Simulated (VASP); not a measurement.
Wanted: the native input for a VASP 6.6.1 run.

```yaml
Task: single point
Functional: PBE
Potentials_or_basis: VASP PAW PBE potentials, release 64 (Pb_d, Se)
Cutoff: 500 eV
k_mesh: 8 × 8 × 6
Occupations: gaussian, width 0.02 eV
Spin: no spin polarisation
Dipole_correction: no
Further_INCAR_settings: ALGO = Normal; EDIFF = 1e-06; NBANDS = 28
```

The structure of PbSe lies in POSCAR:

```
PbSe
1.0
    4.3966433663      0.0000000000      0.0000000000
    0.0000000000      4.3966433663      0.0000000000
    0.0000000000      0.0000000000      6.2177927439
Pb Se
2 2
Direct
    0.0000000000      0.0000000000      0.0000000000
    0.5000000000      0.5000000000      0.5000000000
    0.5000000000      0.5000000000      0.0000000000
    0.0000000000      1.0000000000      0.5000000000
```

One way to write it, as run:

INCAR

```
SYSTEM = PbSe
ALGO = Normal ; EDIFF = 1E-6
ENCUT = 500 ; GGA = PE
GGA_COMPAT = .FALSE. ; ISIF = 2
ISMEAR = 0 ; LASPH = .TRUE.
LCHARG = .FALSE. ; LREAL = .FALSE.
LWAVE = .FALSE. ; NBANDS = 28
NELM = 120 ; PREC = Accurate
SIGMA = 0.02
```

KPOINTS

```
k-points
0
G
  8 8 6
  0 0 0
```

Potentials or basis: VASP PAW PBE potentials, release 64 (Pb_d, Se).

Run with:

```sh
$ cat potpaw_PBE.64/Pb_d/POTCAR potpaw_PBE.64/Se/POTCAR > POTCAR
$ mpirun -np 1 vasp_std > vasp.out
```

Results of the run:

```yaml
Pressure: 0.0 GPa
Band_gap_on_the_k_mesh: 0.44 eV
```

Caveat: spin-orbit coupling is left out, which moves the levels of the heavy elements.

Run time: 2.4 min on 1 thread of Intel(R) Xeon(R) Processor (Emerald Rapids), on a shared host, peak memory 0.32 GiB.
